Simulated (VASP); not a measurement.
# CsSnI3 (Pm-3m) in VASP: settings compared

The runs below take CsSnI3 through relaxation of cell and atoms, single point, with LDA, HSE06, PBE0, r2SCAN.

Everything below comes from runs of VASP 6.6.1. Logs are shortened: lines on timing, memory, paths and dates and some standing lists are left out, and cuts for length are marked.

**1. The cell of the first run**

Symmetry: Pm-3m, No. 221, cubic system. The conventional cell has a = 6.298 Å, b = 6.298 Å, c = 6.298 Å, α = 90.00°, β = 90.00°, γ = 90.00°. Cs (site symmetry m-3m) has 12 I at 4.45 Å and 8 Sn at 5.45 Å within 5.8 Å. Sn (site symmetry m-3m) has 6 I at 3.15 Å within 4.1 Å. I (site symmetry 4/mmm) has 2 Sn at 3.15 Å within 4.1 Å.

**2. Relaxation of cell and atoms, LDA**

INCAR reads:

```
SYSTEM = CsSnI3
ALGO = Normal
EDIFF = 1E-6
EDIFFG = -0.005
ENCUT = 600
IBRION = 2
ISIF = 3
ISMEAR = -1
LASPH = .TRUE.
LCHARG = .FALSE.
LREAL = .FALSE.
LWAVE = .FALSE.
NELM = 100
NSW = 80
PREC = Accurate
SIGMA = 0.02
```

KPOINTS reads:

```
k-points
0
G
  4 4 4
  0 0 0
```

POSCAR reads:

```
CsSnI3
1.0
    6.2980859396      0.0000000000      0.0000000000
    0.0000000000      6.2980859396      0.0000000000
    0.0000000000      0.0000000000      6.2980859396
Cs Sn I
1 1 3
Direct
    0.0000000000      0.0000000000      0.0000000000
    0.5000000000      0.5000000000      0.5000000000
    0.5000000000      0.5000000000      0.0000000000
    0.5000000000      0.0000000000      0.5000000000
    0.0000000000      0.5000000000      0.5000000000
```

Potentials or basis: VASP PAW LDA potentials, release 64 (Cs_sv, Sn_d, I).

The run is started by

```bash
cat potpaw_LDA.64/Cs_sv/POTCAR potpaw_LDA.64/Sn_d/POTCAR potpaw_LDA.64/I/POTCAR > POTCAR
mpirun -np 1 vasp_std > vasp.out
```

OUTCAR:

```text
SYSTEM = CsSnI3
   EDIFF = 1E-6
   EDIFFG = -0.005
   ENCUT = 600
   IBRION = 2
   ISIF = 3
   ISMEAR = -1
   LASPH = .TRUE.
   LREAL = .FALSE.
   NELM = 100
   NSW = 80
   PREC = Accurate

 ion  position               nearest neighbor table
   1  0.000  0.000  0.000-
   2  0.500  0.500  0.500-   3 3.15   4 3.15   5 3.15   3 3.15   4 3.15   5 3.15
   3  0.500  0.500  0.000-   2 3.15   2 3.15
   4  0.500  0.000  0.500-   2 3.15   2 3.15
   5  0.000  0.500  0.500-   2 3.15   2 3.15

  LATTYP: Found a simple cubic cell.
 ALAT       =     6.2980859396

  Lattice vectors:

 A1 = (   6.2980859396,   0.0000000000,   0.0000000000)
 A2 = (   0.0000000000,   6.2980859396,   0.0000000000)
 A3 = (   0.0000000000,   0.0000000000,   6.2980859396)

Analysis of symmetry for initial positions (statically):
=====================================================================
 Subroutine PRICEL returns:
 Original cell was already a primitive cell.

 Routine SETGRP: Setting up the symmetry group for a
 simple cubic supercell.

 Subroutine GETGRP returns: Found 48 space group operations
 (whereof 48 operations were pure point group operations)
 out of a pool of 48 trial point group operations.

The static configuration has the point symmetry O_h .

Analysis of symmetry for dynamics (positions and initial velocities):
=====================================================================
 Subroutine PRICEL returns:
 Original cell was already a primitive cell.

 Routine SETGRP: Setting up the symmetry group for a
 simple cubic supercell.

 Subroutine GETGRP returns: Found 48 space group operations
 (whereof 48 operations were pure point group operations)
 out of a pool of 48 trial point group operations.

The dynamic configuration has the point symmetry O_h .

 Subroutine INISYM returns: Found 48 space group operations
 (whereof 48 operations are pure point group operations),
 and found     1 'primitive' translations

----------------------------------------------------------------------------------------

                                     Primitive cell

  volume of cell :     249.8192

  direct lattice vectors                    reciprocal lattice vectors
     6.298085940  0.000000000  0.000000000     0.158778399  0.000000000  0.000000000
     0.000000000  6.298085940  0.000000000     0.000000000  0.158778399  0.000000000
     0.000000000  0.000000000  6.298085940     0.000000000  0.000000000  0.158778399

  length of vectors
     6.298085940  6.298085940  6.298085940     0.158778399  0.158778399  0.158778399

  position of ions in fractional coordinates (direct lattice)
     0.000000000  0.000000000  0.000000000
     0.500000000  0.500000000  0.500000000
     0.500000000  0.500000000  0.000000000
     0.500000000  0.000000000  0.500000000
     0.000000000  0.500000000  0.500000000

  ion indices of the primitive-cell ions
   primitive index   ion index
                 1           1
                 2           2
                 3           3
                 4           4
                 5           5

----------------------------------------------------------------------------------------

 KPOINTS: k-points

Automatic generation of k-mesh.
 Grid dimensions read from file:
 generate k-points for:    4    4    4

 Generating k-lattice:

  Cartesian coordinates                     Fractional coordinates (reciprocal lattice)
     0.039694600  0.000000000  0.000000000     0.250000000  0.000000000  0.000000000
     0.000000000  0.039694600  0.000000000     0.000000000  0.250000000  0.000000000
     0.000000000  0.000000000  0.039694600     0.000000000  0.000000000  0.250000000

  Length of vectors
     0.039694600  0.039694600  0.039694600

  Shift w.r.t. Gamma in fractional coordinates (k-lattice)
     0.000000000  0.000000000  0.000000000

 Subroutine IBZKPT returns following result:
 ===========================================

 Found     10 irreducible k-points:

 Following reciprocal coordinates:
            Coordinates               Weight
  0.000000  0.000000  0.000000      1.000000
  0.250000  0.000000  0.000000      6.000000
  0.500000  0.000000  0.000000      3.000000
  0.250000  0.250000  0.000000     12.000000
  0.500000  0.250000  0.000000     12.000000
  0.500000  0.500000  0.000000      3.000000
  0.250000  0.250000  0.250000      8.000000
  0.500000  0.250000  0.250000     12.000000
  0.500000  0.500000  0.250000      6.000000
  0.500000  0.500000  0.500000      1.000000
   k-points           NKPTS =     10   k-points in BZ     NKDIM =     10   number of bands    NBANDS=     26
   number of dos      NEDOS =    301   number of ions     NIONS =      5
   total plane-waves  NPLWV = 125000
   dimension x,y,z NGX =    50 NGY =   50 NGZ =   50
   dimension x,y,z NGXF=   100 NGYF=  100 NGZF=  100
   ions per type =               1   1   3
   NGX,Y,Z   is equivalent  to a cutoff of  13.20, 13.20, 13.20 a.u.
   NGXF,Y,Z  is equivalent  to a cutoff of  26.40, 26.40, 26.40 a.u.
 SYSTEM =  CsSnI3
   PREC   = accura    normal or accurate (medium, high low for compatibility)
   ISTART =      0    job   : 0-new  1-cont  2-samecut
   ICHARG =      2    charge: 1-file 2-atom 10-const
   ISPIN  =      1    spin polarized calculation?
   LNONCOLLINEAR =      F non collinear calculations
   LSORBIT =      F    spin-orbit coupling
   LASPH  =      T    aspherical Exc in radial PAW
   ENCUT  =  600.0 eV  44.10 Ry    6.64 a.u.  12.58 12.58 12.58*2*pi/ulx,y,z
   NELM   =    100;   NELMIN=  2; NELMDL= -5     # of ELM steps
   EDIFF  = 0.1E-05   stopping-criterion for ELM
   LREAL  =      F    real-space projection
   EDIFFG = -.5E-02   stopping-criterion for IOM
   NSW    =     80    number of steps for IOM
   IBRION =      2    ionic relax: 0-MD 1-quasi-New 2-CG
   NFREE  =      1    steps in history (QN), initial steepest desc. (CG)
   ISIF   =      3    stress and relaxation
   ISYM   =      2    0-nonsym 1-usesym 2-fastsym
   POTIM  = 0.5000    time-step for ionic-motion
   TEBEG  =    0.0;   TEEND  =   0.0 temperature during run
   PSTRESS=    0.0 pullay stress
   NELECT =      44.0000    total number of electrons
   NUPDOWN=      -1.0000    fix difference up-down
   EMIN   =  10.00;   EMAX   =-10.00  energy-range for DOS
   EFERMI =   0.00;   METHOD = LEGACY
   ISMEAR =    -1;   SIGMA  =   0.02  broadening in eV -4-tet -1-fermi 0-gaus
   EFERMI_NEDOS =   21; number of points for ismear=-14 and -15
   IALGO  =     38    algorithm
   IMIX   =      4    mixing-type and parameters
     AMIX     =   0.40;   BMIX     =  1.00
     AMIX_MAG =   1.60;   BMIX_MAG =  1.00
  volume/ion in A,a.u.               =      49.96       337.17
  Fermi-wavevector in a.u.,A,eV,Ry     =   0.917664  1.734134 11.457570  0.842108
  Thomas-Fermi vector in A             =   2.042659
   LORBIT       =      0    0 simple, 1 ext, 2 COOP (PROOUT), +10 PAW based schemes
   GGA     = CA    functional components
   LHFCALC =     F    Hartree Fock is set to
   AEXX    =    0.0000 exact exchange contribution
   IVDW    =     0    specifies the selected vdW correction
   LEPSILON=     F    determine dielectric tensor
   LRPA    =     F    only Hartree local field effects (RPA)
 conjugate gradient relaxation of ions
 non-spin polarized calculation
  energy-cutoff  :      600.00
  volume of cell :      249.82
 maximum number of plane-waves:      8385
   NGX = 25   NGY = 25   NGZ = 25

--------------------------------------- Ionic step        1  -------------------------------------------

 number of electron      44.0000016 magnetization

 Free energy of the ion-electron system (eV)
  ---------------------------------------------------
  ext. energy  EPLUGINS =         0.00000000
  ---------------------------------------------------
  free energy    TOTEN  =       -15.83079567 eV

  energy without entropy =      -15.83079528  energy(sigma->0) =      -15.83079548

------------------------ aborting loop because EDIFF is reached ----------------------------------------

  FORCE on cell =-STRESS in cart. coord.  units (eV):
  Direction    XX          YY          ZZ          XY          YZ          ZX
  --------------------------------------------------------------------------------------
  -------------------------------------------------------------------------------------
  Total       -2.8967197     -2.8967197     -2.8967197      0.0000000     -0.0000000     -0.0000000
  in kB      -18.5776726    -18.5776726    -18.5776726      0.0000000     -0.0000000     -0.0000000
  external PRESSURE =     -18.5776726 kB  Pullay stress =       0.0000000 kB

 VOLUME and BASIS-vectors are now :
 -----------------------------------------------------------------------------
  energy-cutoff  :      600.00
  volume of cell :      249.82
      direct lattice vectors                 reciprocal lattice vectors
     6.298085940  0.000000000  0.000000000     0.158778399  0.000000000  0.000000000
     0.000000000  6.298085940  0.000000000     0.000000000  0.158778399  0.000000000
     0.000000000  0.000000000  6.298085940     0.000000000  0.000000000  0.158778399
[... 79 lines left out ...]
 POSITION                                       TOTAL-FORCE (eV/Angst)
 -----------------------------------------------------------------------------------
      0.00000      0.00000      0.00000         0.000000      0.000000      0.000000
      3.02957      3.02957      3.02957        -0.000000      0.000000      0.000000
      3.02957      3.02957     -0.00000         0.000000     -0.000000      0.000000
      3.02957     -0.00000      3.02957         0.000000      0.000000      0.000000
     -0.00000      3.02957      3.02957        -0.000000      0.000000      0.000000
 -----------------------------------------------------------------------------------
    total drift:                                0.000000     -0.000000      0.000000

  FREE ENERGIE OF THE ION-ELECTRON SYSTEM (eV)
  ---------------------------------------------------
  free  energy   TOTEN  =       -16.0079917696 eV

  energy  without entropy=      -16.0067466421  energy(sigma->0) =      -16.00736921

--------------------------------------- Ionic step        4  -------------------------------------------

 number of electron      44.0000009 magnetization

 Free energy of the ion-electron system (eV)
  ---------------------------------------------------
  ext. energy  EPLUGINS =         0.00000000
  ---------------------------------------------------
  free energy    TOTEN  =       -16.00818638 eV

  energy without entropy =      -16.00696928  energy(sigma->0) =      -16.00757783

 E-fermi :   3.5373     XC(G=0):  -8.1881

 val. band max:        2.8356634209   @ k =   0.5000   0.5000   0.2500
 cond. band min:       3.5513691033   @ k =   0.5000   0.5000   0.5000
 fundamental gap:      0.7157056823
 Fermi energy:         3.5372888901

 k-point     1 :       0.0000    0.0000    0.0000
  band No.  band energies     occupation
      1     -18.8989      2.00000
      2     -18.6663      2.00000
      3     -18.6663      2.00000
      4     -18.6297      2.00000
      5     -18.6297      2.00000
      6     -18.6297      2.00000
[... 18 lines left out ...]
     25       6.0309      0.00000
     26       6.4343      0.00000
[... 281 lines left out ...]
 POSITION                                       TOTAL-FORCE (eV/Angst)
 -----------------------------------------------------------------------------------
      0.00000      0.00000      0.00000         0.000000      0.000000     -0.000000
      3.02535      3.02535      3.02535        -0.000000      0.000000      0.000000
      3.02535      3.02535     -0.00000         0.000000     -0.000000     -0.000000
      3.02535     -0.00000      3.02535         0.000000      0.000000     -0.000000
     -0.00000      3.02535      3.02535        -0.000000      0.000000     -0.000000
 -----------------------------------------------------------------------------------
    total drift:                                0.000000     -0.000000      0.000000

  FREE ENERGIE OF THE ION-ELECTRON SYSTEM (eV)
  ---------------------------------------------------
  free  energy   TOTEN  =       -16.0081863837 eV

  energy  without entropy=      -16.0069692782  energy(sigma->0) =      -16.00757783

 reached required accuracy - stopping structural energy minimisation
```

Run time: 2.1 min. Hardware: 1 thread of Intel Xeon 6975P-C (Granite Rapids), shared host; peak memory 0.34 GiB.

Results:

```
Free energy                           : -16.0082 eV
Relaxed volume                        : 44.30 Å³/atom
Relaxed cell                          : a = 6.051 Å, b = 6.051 Å, c = 6.051 Å, α = 90.00°, β = 90.00°, γ = 90.00°
Space group after relaxing (to 0.1 Å) : Pm-3m (No. 221)
Energy gained by relaxing             : 35.5 meV/atom
Ionic steps                           : 4
Pressure after relaxing               : 0.0 GPa
Band gap on the k mesh                : zero (filled and empty bands touch)
```

The path:
| step | energy change (eV) | largest force (eV/Å) | pressure (GPa) | volume (Å³) |
| --- | --- | --- | --- | --- |
| 1 | 0.0000 | 0.0000 | -1.86 | 249.82 |
| 2 | -0.1617 | 0.0000 | -0.60 | 229.45 |
| 3 | -0.1772 | 0.0000 | -0.07 | 222.45 |
| 4 | -0.1774 | 0.0000 | 0.01 | 221.52 |

Final structure:
```
Cs Sn I
1.0
     6.05070    0.00000    0.00000
     0.00000    6.05070    0.00000
     0.00000    0.00000    6.05070
Cs Sn I
1 1 3
Direct
  0.00000 0.00000 0.00000
  0.50000 0.50000 0.50000
  0.50000 0.50000 0.00000
  0.50000 0.00000 0.50000
  0.00000 0.50000 0.50000
```

Caveat: semilocal functionals underestimate gaps, and a narrow one can read as zero; spin-orbit coupling is left out, which moves the levels of the heavy elements.

**3. Single point, HSE06**

This run uses another cell than the first one, of 48.63 Å³/atom.

Edit POSCAR of step 2 so:

```diff
@@ -2,5 +2,5 @@
 1.0
-    6.2980859396      0.0000000000      0.0000000000
-    0.0000000000      6.2980859396      0.0000000000
-    0.0000000000      0.0000000000      6.2980859396
+    6.2414907695      0.0000000000      0.0000000000
+    0.0000000000      6.2414907695      0.0000000000
+    0.0000000000      0.0000000000      6.2414907695
 Cs Sn I
```

INCAR.step1 reads:

```
PREC = Accurate
ENCUT = 520
EDIFF = 1E-5
ISMEAR = 0
SIGMA = 0.01
LREAL = False
LASPH = True
NELM = 60
ALGO = Normal
ISIF = 2
LWAVE = True
LCHARG = False
NBANDS = 30
GGA = PE
```

INCAR.step2 reads:

```
PREC = Accurate
ENCUT = 520
EDIFF = 1E-6
ISMEAR = 0
SIGMA = 0.01
LREAL = False
LASPH = True
NELM = 60
ALGO = Normal
ISIF = 2
LWAVE = False
LCHARG = False
GGA = PE
LHFCALC = True
HFSCREEN = 0.2079
PRECFOCK = Fast
NBANDS = 30
ISTART = 1
```

KPOINTS reads:

```
regular mesh
0
Gamma
  2 2 2
```

Potentials or basis: VASP PAW PBE potentials, release 64 (Cs_sv, Sn_d, I).

The run is started by

```bash
cat potpaw_PBE.64/Cs_sv/POTCAR potpaw_PBE.64/Sn_d/POTCAR potpaw_PBE.64/I/POTCAR > POTCAR
cp INCAR.step1 INCAR
mpirun -np 1 vasp_std > vasp.out
cp INCAR.step2 INCAR
mpirun -np 1 vasp_std > vasp.out
```

It took 3 min on 1 thread of Intel Xeon 6975P-C (Granite Rapids), shared host; peak memory 0.45 GiB.

The run converged. Its results:

```
Free energy            : -15.7971 eV
Pressure               : 1.4 GPa
Band gap on the k mesh : 0.85 eV
```

Levels at points of the mesh, in eV from the valence-band top:
```tsv
k point	band 19	band 20	band 21	band 22	band 23	band 24	band 25	band 26
(0.00, 0.00, 0.00)	-2.52	-2.34	-2.34	-2.34	2.93	3.91	3.91	4.21
(0.50, 0.00, 0.00)	-2.68	-2.47	-2.47	-1.69	1.65	4.52	4.67	5.05
(0.50, 0.50, 0.00)	-2.84	-2.73	-1.90	-0.83	1.31	1.31	4.69	5.04
(0.50, 0.50, 0.50)	-1.89	-1.89	-1.89	0.00	0.85	0.85	0.85	3.76
```

Caveat: the k points lie up to 0.50 Å⁻¹ apart; the PAW data sets were made with another functional, which shifts forces and pressure a little; spin-orbit coupling is left out, which moves the levels of the heavy elements. A k mesh can miss the band edges.

**4. Single point, PBE0**

This run uses another cell than the first one, of 48.63 Å³/atom.

POSCAR is that of step 3.

INCAR.step1 reads:

```
SYSTEM = CsSnI3
PREC = Accurate
ENCUT = 520
EDIFF = 1E-5
ISMEAR = 0
SIGMA = 0.01
LREAL = .FALSE.
LASPH = .TRUE.
NELM = 60
ALGO = Normal
ISIF = 2
LWAVE = .TRUE.
NBANDS = 30
GGA = PE
```

INCAR.step2 reads:

```
SYSTEM = CsSnI3
PREC = Accurate
ENCUT = 520
EDIFF = 1E-6
ISMEAR = 0
SIGMA = 0.01
LREAL = .FALSE.
LASPH = .TRUE.
NELM = 60
ALGO = Normal
ISIF = 2
LWAVE = .FALSE.
LCHARG = .TRUE.
GGA = PE
LHFCALC = .TRUE.
AEXX = 0.25
PRECFOCK = Fast
LELF = .TRUE.
LVHAR = .TRUE.
NBANDS = 30
ISTART = 1
```

KPOINTS reads:

```
regular mesh
0
G
  2 2 2
  0 0 0
```

The run is started by

```bash
cat potpaw_PBE.64/Cs_sv/POTCAR potpaw_PBE.64/Sn_d/POTCAR potpaw_PBE.64/I/POTCAR > POTCAR
cp INCAR.step1 INCAR
mpirun -np 1 vasp_std > vasp.out
cp INCAR.step2 INCAR
mpirun -np 1 vasp_std > vasp.out
```

Run time: 2.9 min. Hardware: 1 thread of Intel Xeon 6975P-C (Granite Rapids), shared host; peak memory 0.35 GiB.

The run converged. Its results:

```yaml
Free_energy: -17.6190 eV
Pressure: 1.2 GPa
Band_gap_on_the_k_mesh: 1.59 eV
```

Levels at points of the mesh, in eV from the valence-band top:
| k point | band 20 | band 21 | band 22 | band 23 | band 24 | band 25 |
| --- | --- | --- | --- | --- | --- | --- |
| (0.00, 0.00, 0.00) | -2.35 | -2.35 | -2.35 | 3.67 | 4.65 | 4.65 |
| (0.50, 0.00, 0.00) | -2.48 | -2.48 | -1.69 | 2.40 | 5.27 | 5.41 |
| (0.50, 0.50, 0.00) | -2.74 | -1.91 | -0.83 | 2.06 | 2.06 | 5.46 |
| (0.50, 0.50, 0.50) | -1.89 | -1.89 | 0.00 | 1.59 | 1.59 | 1.59 |

Caveat: the k points lie up to 0.50 Å⁻¹ apart; the PAW data sets were made with another functional, which shifts forces and pressure a little; spin-orbit coupling is left out, which moves the levels of the heavy elements. A k mesh can miss the band edges.

[end of part 1 of 2]

The gap in the log of VASP goes by the Fermi energy; the results here count the filled bands.